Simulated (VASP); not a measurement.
Here is a VASP 6.6.1 calculation.

INCAR

```
SYSTEM = TaS2
PREC     = Accurate       ! precision mode
ENCUT    = 400            ! plane-wave cutoff, eV
EDIFF    = 1E-6           ! SCF threshold, eV
ISMEAR   = 0              ! smearing method
SIGMA    = 0.04           ! smearing width, eV
LREAL    = .False.        ! projectors in reciprocal space
LASPH    = .True.         ! aspherical terms in the spheres
NELM     = 120            ! most SCF steps
ALGO     = Normal         ! electronic algorithm
ISIF     = 2              ! what is computed and relaxed
LWAVE    = .False.        ! write WAVECAR
LCHARG   = .False.        ! write CHGCAR
LDIPOL   = .True.       
IDIPOL   = 3            
DIPOL    = 0.5 0.5 0.635
GGA      = PS             ! functional
IVDW     = 12             ! dispersion correction
NBANDS   = 18             ! bands
GGA_COMPAT= .False.      
NELMDL   = -8
```

File KPOINTS:

```
regular mesh
0
Gamma
  12 12 1
  0 0 0
```

POSCAR

```
TaS2
1.0
    3.2573324220      0.0000000000      0.0000000000
   -1.6286662110      2.8209326260      0.0000000000
    0.0000000000      0.0000000000     24.6800000000
S Ta
2 1
Direct
    0.6666666667      0.3333333333      0.5716813148
    0.6666666667      0.3333333333      0.6986207481
    0.3333333333      0.6666666667      0.6348650731
```

Potentials or basis: VASP PAW PBE potentials, release 64 (S, Ta_pv).

Run with:

```sh
$ cat potpaw_PBE.64/S/POTCAR potpaw_PBE.64/Ta_pv/POTCAR > POTCAR
$ mpirun -np 1 vasp_std > vasp.out
```

Question: Predict the largest force.

Answer: 0.178 eV/Å.

Question: Predict the dispersion energy per atom.

Answer: -0.241 eV.

Forces on the atoms (eV/Å):
```
S    0.000  0.000 -0.135
S    0.000  0.000 -0.042
Ta   0.000  0.000  0.178
```

Caveat: the PAW data sets were made with another functional, which shifts forces and pressure a little.

Cost: the PBEsol+D3(BJ) single point behind this (3 atoms in its input) needed 2.4 min of wall time on one MPI rank of AMD EPYC 7R13. The host was shared with other jobs.
